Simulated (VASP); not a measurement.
# Cs in VASP: single point with PBE

Aim: the single point of Cs with PBE.

Program: VASP 6.6.1. These are calculated values, not measurements. Logs are shortened: lines on timing, memory, paths and dates and some standing lists are left out, and cuts for length are marked.

### 1 The cell of the first run

The cell holds a sublattice, 2 atoms: a = 7.200 Å, b = 7.200 Å, c = 7.200 Å, α = 60.00°, β = 60.00°, γ = 60.00°.

### 2 Single point, PBE

Contents of INCAR:

```
PREC = Accurate
ENCUT = 400
EDIFF = 1E-6
ISMEAR = 0
SIGMA = 0.1
LREAL = F
LASPH = T
NELM = 120
ALGO = Normal
ISIF = 2
LWAVE = F
LCHARG = F
GGA = PE
NBANDS = 16
GGA_COMPAT = F
```

Contents of KPOINTS:

```
regular mesh
0
Gamma
  4 4 4
```

Contents of POSCAR:

```
Cs
1.0
    0.0000000000      5.0908720000      5.0908720000
    5.0908720000      0.0000000000      5.0908720000
    5.0908720000      5.0908720000      0.0000000000
Cs
2
Direct
    0.7500000000      0.7500000000      0.7500000000
    0.2500000000      0.2500000000      0.2500000000
```

Potentials or basis: VASP PAW PBE potentials, release 64 (Cs_sv).

Run with:

```
> cat potpaw_PBE.64/Cs_sv/POTCAR > POTCAR
> mpirun -np 1 vasp_std > vasp.out
```

OUTCAR:

```text
PREC = Accurate
   ENCUT = 400
   EDIFF = 1E-6
   ISMEAR = 0
   LREAL = F
   LASPH = T
   NELM = 120
   ISIF = 2
   GGA = PE

 ion  position               nearest neighbor table
   1  0.750  0.750  0.750-
   2  0.250  0.250  0.250-

  LATTYP: Found a face centered cubic cell.
 ALAT       =    10.1817440000

  Lattice vectors:

 A1 = (   0.0000000000,   5.0908720000,   5.0908720000)
 A2 = (   5.0908720000,   0.0000000000,   5.0908720000)
 A3 = (   5.0908720000,   5.0908720000,   0.0000000000)

Analysis of symmetry for initial positions (statically):
=====================================================================
 Subroutine PRICEL returns following result:

  LATTYP: Found a simple cubic cell.
 ALAT       =     5.0908720000

  Lattice vectors:

 A1 = (  -5.0908720000,   0.0000000000,   0.0000000000)
 A2 = (   0.0000000000,   0.0000000000,   5.0908720000)
 A3 = (   0.0000000000,   5.0908720000,   0.0000000000)

   2 primitive cells build up your supercell.

 Routine SETGRP: Setting up the symmetry group for a
 face centered cubic supercell.

 Subroutine GETGRP returns: Found 48 space group operations
 (whereof 48 operations were pure point group operations)
 out of a pool of 48 trial point group operations.

The static configuration has the point symmetry O_h .

Analysis of symmetry for dynamics (positions and initial velocities):
=====================================================================
 Subroutine PRICEL returns following result:

  LATTYP: Found a simple cubic cell.
 ALAT       =     5.0908720000

  Lattice vectors:

 A1 = (  -5.0908720000,   0.0000000000,   0.0000000000)
 A2 = (   0.0000000000,   0.0000000000,   5.0908720000)
 A3 = (   0.0000000000,   5.0908720000,   0.0000000000)

   2 primitive cells build up your supercell.

 Routine SETGRP: Setting up the symmetry group for a
 face centered cubic supercell.

 Subroutine GETGRP returns: Found 48 space group operations
 (whereof 48 operations were pure point group operations)
 out of a pool of 48 trial point group operations.

The dynamic configuration has the point symmetry O_h .

 Subroutine INISYM returns: Found 48 space group operations
 (whereof 48 operations are pure point group operations),
 and found     2 'primitive' translations

----------------------------------------------------------------------------------------

                                     Primitive cell

  volume of cell :     131.9400

  direct lattice vectors                    reciprocal lattice vectors
    -5.090872000  0.000000000  0.000000000    -0.196430003  0.000000000  0.000000000
     0.000000000  0.000000000  5.090872000     0.000000000  0.000000000  0.196430003
     0.000000000  5.090872000  0.000000000     0.000000000  0.196430003  0.000000000

  length of vectors
     5.090872000  5.090872000  5.090872000     0.196430003  0.196430003  0.196430003

  position of ions in fractional coordinates (direct lattice)
     0.500000000  0.500000000  0.500000000

  ion indices of the primitive-cell ions
   primitive index   ion index
                 1           1

----------------------------------------------------------------------------------------

 KPOINTS: regular mesh

Automatic generation of k-mesh.
 Grid dimensions read from file:
 generate k-points for:    4    4    4

 Generating k-lattice:

  Cartesian coordinates                     Fractional coordinates (reciprocal lattice)
    -0.024553750  0.024553750  0.024553750     0.250000000  0.000000000  0.000000000
     0.024553750 -0.024553750  0.024553750     0.000000000  0.250000000  0.000000000
     0.024553750  0.024553750 -0.024553750     0.000000000  0.000000000  0.250000000

  Length of vectors
     0.042528343  0.042528343  0.042528343

  Shift w.r.t. Gamma in fractional coordinates (k-lattice)
     0.000000000  0.000000000  0.000000000

 Subroutine IBZKPT returns following result:
 ===========================================

 Found      8 irreducible k-points:

 Following reciprocal coordinates:
            Coordinates               Weight
  0.000000  0.000000  0.000000      1.000000
  0.250000  0.000000  0.000000      8.000000
  0.500000  0.000000  0.000000      4.000000
  0.250000  0.250000  0.000000      6.000000
  0.500000  0.250000  0.000000     24.000000
 -0.250000  0.250000  0.000000     12.000000
  0.500000  0.500000  0.000000      3.000000
 -0.250000  0.500000  0.250000      6.000000
   k-points           NKPTS =      8   k-points in BZ     NKDIM =      8   number of bands    NBANDS=     16
   number of dos      NEDOS =    301   number of ions     NIONS =      2
   total plane-waves  NPLWV = 110592
   dimension x,y,z NGX =    48 NGY =   48 NGZ =   48
   dimension x,y,z NGXF=    96 NGYF=   96 NGZF=   96
   ions per type =               2
   NGX,Y,Z   is equivalent  to a cutoff of  11.08, 11.08, 11.08 a.u.
   NGXF,Y,Z  is equivalent  to a cutoff of  22.17, 22.17, 22.17 a.u.
 SYSTEM =  unknown system
   PREC   = accura    normal or accurate (medium, high low for compatibility)
   ISTART =      0    job   : 0-new  1-cont  2-samecut
   ICHARG =      2    charge: 1-file 2-atom 10-const
   ISPIN  =      1    spin polarized calculation?
   LNONCOLLINEAR =      F non collinear calculations
   LSORBIT =      F    spin-orbit coupling
   LASPH  =      T    aspherical Exc in radial PAW
   ENCUT  =  400.0 eV  29.40 Ry    5.42 a.u.  11.74 11.74 11.74*2*pi/ulx,y,z
   NELM   =    120;   NELMIN=  2; NELMDL= -5     # of ELM steps
   EDIFF  = 0.1E-05   stopping-criterion for ELM
   LREAL  =      F    real-space projection
   EDIFFG = 0.1E-04   stopping-criterion for IOM
   NSW    =      0    number of steps for IOM
   IBRION =     -1    ionic relax: 0-MD 1-quasi-New 2-CG
   NFREE  =      0    steps in history (QN), initial steepest desc. (CG)
   ISIF   =      2    stress and relaxation
   ISYM   =      2    0-nonsym 1-usesym 2-fastsym
   POTIM  = 0.5000    time-step for ionic-motion
   TEBEG  =    0.0;   TEEND  =   0.0 temperature during run
   PSTRESS=    0.0 pullay stress
   NELECT =      18.0000    total number of electrons
   NUPDOWN=      -1.0000    fix difference up-down
   EMIN   =  10.00;   EMAX   =-10.00  energy-range for DOS
   EFERMI =   0.00;   METHOD = LEGACY
   ISMEAR =     0;   SIGMA  =   0.10  broadening in eV -4-tet -1-fermi 0-gaus
   EFERMI_NEDOS =   21; number of points for ismear=-14 and -15
   IALGO  =     38    algorithm
   IMIX   =      4    mixing-type and parameters
     AMIX     =   0.40;   BMIX     =  1.00
     AMIX_MAG =   1.60;   BMIX_MAG =  1.00
  volume/ion in A,a.u.               =     131.94       890.38
  Fermi-wavevector in a.u.,A,eV,Ry     =   0.668904  1.264044  6.087681  0.447432
  Thomas-Fermi vector in A             =   1.743956
   LORBIT       =      0    0 simple, 1 ext, 2 COOP (PROOUT), +10 PAW based schemes
   GGA     = PE    functional components
   LHFCALC =     F    Hartree Fock is set to
   AEXX    =    0.0000 exact exchange contribution
   IVDW    =     0    specifies the selected vdW correction
   LEPSILON=     F    determine dielectric tensor
   LRPA    =     F    only Hartree local field effects (RPA)
 non-spin polarized calculation
 Gauss-broadening in eV      SIGMA  =   0.10
  energy-cutoff  :      400.00
  volume of cell :      263.88
 maximum number of plane-waves:      4813
 NGX is ok and might be reduce to    48
   NGX = 23   NGY = 23   NGZ = 23

 number of electron      17.9999996 magnetization

 Free energy of the ion-electron system (eV)
  ---------------------------------------------------
  ext. energy  EPLUGINS =         0.00000000
  ---------------------------------------------------
  free energy    TOTEN  =        -1.55332537 eV

  energy without entropy =       -1.54474918  energy(sigma->0) =       -1.54903728

 E-fermi :   0.3191     XC(G=0):  -5.0617

 val. band max:       -0.0450776424   @ k =   0.5000   0.5000   0.0000
 cond. band min:       0.4203250780   @ k =   0.5000   0.2500   0.0000
 fundamental gap:      0.4654027204
 Fermi energy:         0.3191150863

 k-point     1 :       0.0000    0.0000    0.0000
  band No.  band energies     occupation
      1     -23.9113      2.00000
      2     -23.8958      2.00000
      3     -10.7569      2.00000
      4     -10.7569      2.00000
      5     -10.7569      2.00000
      6     -10.6518      2.00000
[... 8 lines left out ...]
     15       3.0909      0.00000
     16       3.7868      0.00000

 k-point     2 :       0.2500    0.0000    0.0000
  band No.  band energies     occupation
      1     -23.9090      2.00000
      2     -23.8980      2.00000
      3     -10.7446      2.00000
      4     -10.7424      2.00000
      5     -10.7424      2.00000
      6     -10.6707      2.00000
[... 8 lines left out ...]
     15       2.7245      0.00000
     16       3.2127      0.00000

 k-point     3 :       0.5000    0.0000    0.0000
  band No.  band energies     occupation
      1     -23.9035      2.00000
      2     -23.9035      2.00000
      3     -10.7109      2.00000
      4     -10.7109      2.00000
      5     -10.7061      2.00000
      6     -10.7061      2.00000
[... 8 lines left out ...]
     15       2.3669      0.00000
     16       2.3669      0.00000

 k-point     4 :       0.2500    0.2500    0.0000
  band No.  band energies     occupation
      1     -23.9087      2.00000
      2     -23.8983      2.00000
      3     -10.7651      2.00000
      4     -10.7651      2.00000
      5     -10.7223      2.00000
      6     -10.6935      2.00000
[... 8 lines left out ...]
     15       2.1155      0.00000
     16       3.3969      0.00000

 k-point     5 :       0.5000    0.2500    0.0000
  band No.  band energies     occupation
      1     -23.9053      2.00000
      2     -23.9017      2.00000
      3     -10.7660      2.00000
      4     -10.7551      2.00000
      5     -10.7535      2.00000
      6     -10.6607      2.00000
[... 8 lines left out ...]
     15       2.3642      0.00000
     16       2.7135      0.00000

 k-point     6 :      -0.2500    0.2500    0.0000
  band No.  band energies     occupation
      1     -23.9061      2.00000
      2     -23.9009      2.00000
      3     -10.7735      2.00000
      4     -10.7166      2.00000
      5     -10.7132      2.00000
      6     -10.7020      2.00000
[... 8 lines left out ...]
     15       2.5367      0.00000
     16       2.5956      0.00000

 k-point     7 :       0.5000    0.5000    0.0000
  band No.  band energies     occupation
      1     -23.9061      2.00000
      2     -23.9009      2.00000
      3     -10.7907      2.00000
      4     -10.7732      2.00000
      5     -10.7732      2.00000
      6     -10.6398      2.00000
[... 8 lines left out ...]
     15       2.0532      0.00000
     16       2.9609      0.00000

 k-point     8 :      -0.2500    0.5000    0.2500
  band No.  band energies     occupation
      1     -23.9035      2.00000
      2     -23.9035      2.00000
      3     -10.7819      2.00000
      4     -10.7819      2.00000
      5     -10.7075      2.00000
      6     -10.7075      2.00000
[... 8 lines left out ...]
     15       2.3753      0.00000
     16       2.3753      0.00000

------------------------ aborting loop because EDIFF is reached ----------------------------------------

  FORCE on cell =-STRESS in cart. coord.  units (eV):
  Direction    XX          YY          ZZ          XY          YZ          ZX
  --------------------------------------------------------------------------------------
  -------------------------------------------------------------------------------------
  Total       -0.1097926     -0.1097926     -0.1097926     -0.0000000     -0.0000000      0.0000000
  in kB       -0.6666180     -0.6666180     -0.6666180     -0.0000000     -0.0000000      0.0000000
  external PRESSURE =      -0.6666180 kB  Pullay stress =       0.0000000 kB

 VOLUME and BASIS-vectors are now :
 -----------------------------------------------------------------------------
  energy-cutoff  :      400.00
  volume of cell :      263.88
      direct lattice vectors                 reciprocal lattice vectors
     0.000000000  5.090872000  5.090872000    -0.098215001  0.098215001  0.098215001
     5.090872000  0.000000000  5.090872000     0.098215001 -0.098215001  0.098215001
     5.090872000  5.090872000  0.000000000     0.098215001  0.098215001 -0.098215001

 POSITION                                       TOTAL-FORCE (eV/Angst)
 -----------------------------------------------------------------------------------
      7.63631      7.63631      7.63631        -0.000000      0.000000     -0.000000
      2.54544      2.54544      2.54544         0.000000     -0.000000      0.000000
 -----------------------------------------------------------------------------------
    total drift:                               -0.000000     -0.000000     -0.000000

  FREE ENERGIE OF THE ION-ELECTRON SYSTEM (eV)
  ---------------------------------------------------
  free  energy   TOTEN  =        -1.5533253749 eV

  energy  without entropy=       -1.5447491828  energy(sigma->0) =       -1.54903728
```

Run time: 9.6 s. Hardware: 1 thread of Intel Xeon 6975P-C (Granite Rapids), shared host; peak memory 0.3 GiB.

Results:

```yaml
Free_energy: -1.5533 eV
Pressure: -0.1 GPa
Band_gap_on_the_k_mesh: zero (bands 9 and 10 overlap by 0.57 eV)
```

Levels at points of the mesh, in eV from the Fermi level:
```tsv
k point	band 5	band 6	band 7	band 8	band 9	band 10	band 11	band 12	band 13	band 14
(0.00, 0.00, 0.00)	-11.08	-10.97	-10.97	-10.97	-1.70	0.95	0.95	0.95	1.20	1.20
(0.50, 0.00, 0.00)	-11.03	-11.03	-11.03	-11.03	-0.41	-0.41	1.53	1.53	1.53	1.53
(0.50, 0.50, 0.00)	-11.09	-10.96	-10.96	-10.95	-0.36	0.24	0.24	0.97	1.60	1.73
```

Caveat: spin-orbit coupling is left out, which moves the levels of the heavy elements.
